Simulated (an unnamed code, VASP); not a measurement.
**One calculation of YN, two programs**

Contents of POSCAR:

```
YN
1.0
    0.0000000000      2.6479930000      2.6479930000
    2.6479930000      0.0000000000      2.6479930000
    2.6479930000      2.6479930000      0.0000000000
Y N
1 1
Direct
    0.0000000000      0.0000000000      0.0000000000
    0.7783233377      0.7783233377      0.6415661656
```

INCAR.step1

```
PREC = Accurate
ENCUT = 520
ISMEAR = 0
SIGMA = 0.05
LREAL = False
LASPH = True
NELM = 100
NBANDS = 15
GGA = PE
ALGO = Normal
EDIFF = 1E-4
LWAVE = True
LCHARG = False
```

File INCAR.step2:

```
PREC = Accurate
ENCUT = 520
EDIFF = 1E-6
ISMEAR = 0
SIGMA = 0.05
LREAL = False
LASPH = True
NELM = 100
ALGO = Normal
ISIF = 2
LWAVE = False
LCHARG = True
METAGGA = R2SCAN
LMIXTAU = True
LELF = True
LVHAR = True
NBANDS = 15
ISTART = 1
```

File KPOINTS:

```
Automatic mesh
0
Gamma
  10 10 10
```

Input for the unnamed code:

```yaml
crystal:
  lattice:
    - [0.0, 2.647993, 2.647993]
    - [2.647993, 0.0, 2.647993]
    - [2.647993, 2.647993, 0.0]
  atoms:
    - { symbol: "Y", position: [0.0, 0.0, 0.0] }
    - { symbol: "N", position: [0.7783233377, 0.7783233377, 0.6415661656] }
basis:
  ecutwfc: 500
kpoints:
  mp_grid: { grid: [10, 10, 10] }
hamiltonian:
  xc: r2scan
scf:
  occupations: { method: gaussian, width: 0.05 }
output:
  forces: true
  stress: true
  eigenvalues: true
```

Alike in both runs: task single point; functional r2SCAN; k mesh 10 × 10 × 10; occupations gaussian, width 0.05 eV; no spin polarisation.

|  | VASP | unnamed code |
| --- | --- | --- |
| version | VASP 6.6.1 | unnamed code |
| potentials or method | VASP PAW PBE potentials, release 64 (Y_sv, N), cutoff 520 eV | scalar-relativistic, plane waves, PAW |
| valence electrons in the cell | 16 | 16 |

VASP gave:

| Property | Result |
| --- | --- |
| gap on the k mesh at the Fermi level (eV) | 2.30 |
| least direct gap on the mesh (eV) | 2.36 |
| pressure (GPa) | 5.5 |
| traceless stress, the component that is largest in VASP (GPa) | -9.06 |
| rms of the force components (eV/Å) | 2.728 |

Q: What did the unnamed code give for the same quantities?

A: gap on the k mesh at the Fermi level (eV): 2.29; least direct gap on the mesh (eV): 2.36; pressure (GPa): 5.4; traceless stress, the component that is largest in VASP (GPa): -8.86; rms of the force components (eV/Å): 2.693.

VASP's potentials were made for PBE, not for r2SCAN. Atom by atom the forces differ by 0.035 eV/Å (rms over components).

Time and hardware:

|  | unnamed code | VASP |
| --- | --- | --- |
| wall time | 11 s | not given |
| run on | 1 thread | 1 core |
| processor | not recorded | AMD EPYC 7R43 (Zen 3) |
| launch command | `dft run input.yaml --threads 1 --pin off --max-ram 1228MiB --backend cpu --events-out ev --progress --plain --runs-dir out` | `mpirun -np 1 vasp_std > vasp.out` |

Each time is that of a single run on a host shared with other jobs, which can slow it. A run may also have computed things that aren't shown. The unnamed code was a development build. These times show the scale of the cost.
